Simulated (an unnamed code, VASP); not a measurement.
**Os: VASP beside the unnamed code**

Contents of POSCAR:

```
Os
1.0
    1.6627916808      0.9600132245      3.0834478148
   -1.6627916808      0.9600132245      3.0834478148
    0.0000000000     -1.9200264490      3.0834478148
Os
2
Direct
    0.2275400000      0.2275400000      0.2275400000
    0.7724600000      0.7724600000      0.7724600000
```

Contents of INCAR.step1:

```
SYSTEM = Os
PREC = Accurate ; ENCUT = 600
ISMEAR = 0 ; SIGMA = 0.1
LREAL = .FALSE. ; LASPH = .TRUE.
NELM = 100 ; GGA = PE
ALGO = Normal ; EDIFF = 1E-4
LWAVE = .TRUE. ; LCHARG = .FALSE.
```

Contents of INCAR.step2:

```
SYSTEM = Os
PREC = Accurate ; ENCUT = 600
EDIFF = 1E-7 ; ISMEAR = 0
SIGMA = 0.1 ; LREAL = .FALSE.
LASPH = .TRUE. ; NELM = 100
ALGO = Normal ; ISIF = 3
LWAVE = .FALSE. ; LCHARG = .FALSE.
METAGGA = R2SCAN ; LMIXTAU = .TRUE.
IBRION = 2 ; NSW = 90
EDIFFG = -0.04 ; ISTART = 1
```

KPOINTS

```
regular mesh
0
G
  6 6 6
  0 0 0
```

Input for the unnamed code:

```yaml
crystal:
  lattice:
    - [1.6627916808, 0.9600132245, 3.0834478148]
    - [-1.6627916808, 0.9600132245, 3.0834478148]
    - [0.0, -1.920026449, 3.0834478148]
  atoms:
    - { symbol: Os, position: [0.22754, 0.22754, 0.22754] }
    - { symbol: Os, position: [0.77246, 0.77246, 0.77246] }
basis:
  ecutwfc: 500
kpoints:
  mp_grid: { grid: [6, 6, 6] }
hamiltonian:
  xc: r2scan
scf:
  occupations: { method: gaussian, width: 0.1 }
  lower_state_search: "off"
output:
  forces: true
  stress: true
  eigenvalues: true
relax:
  adjacent_minimum: "off"
  f_tol: 0.04
  max_steps: 70
  cell: { stress_tol: 0.4 }
```

Alike in both runs: task relaxation of cell and atoms; functional r2SCAN; k mesh 6 × 6 × 6; occupations gaussian, width 0.1 eV; no spin polarisation.

```csv
,VASP,unnamed code
version,VASP 6.6.1,unnamed code
potentials or method,"VASP PAW PBE potentials, release 64 (Os), cutoff 600 eV","scalar-relativistic, plane waves, PAW"
valence electrons in the cell,16,32
```

```tsv
	VASP	unnamed code	unnamed code less VASP
gap on the k mesh at the Fermi level, each at its own relaxed structure (eV)	none	none	-
relaxed volume (Å³/atom)	17.36	17.32	-0.036
relaxed cell length with the largest relative difference (Å)	3.535	3.514	-0.0207
```

VASP's potentials were made for PBE, not for r2SCAN. A gap of «none» marks a metal or a gap that the smearing closes. VASP's potentials hold 16 valence electrons a cell and the unnamed code's 32, so a difference there can come from the potentials and not from the codes.

The k mesh is coarse, so the values compare programs but aren't converged. Spin-orbit coupling is off throughout. Noted on VASP's run: the volume moved by over 15 %.
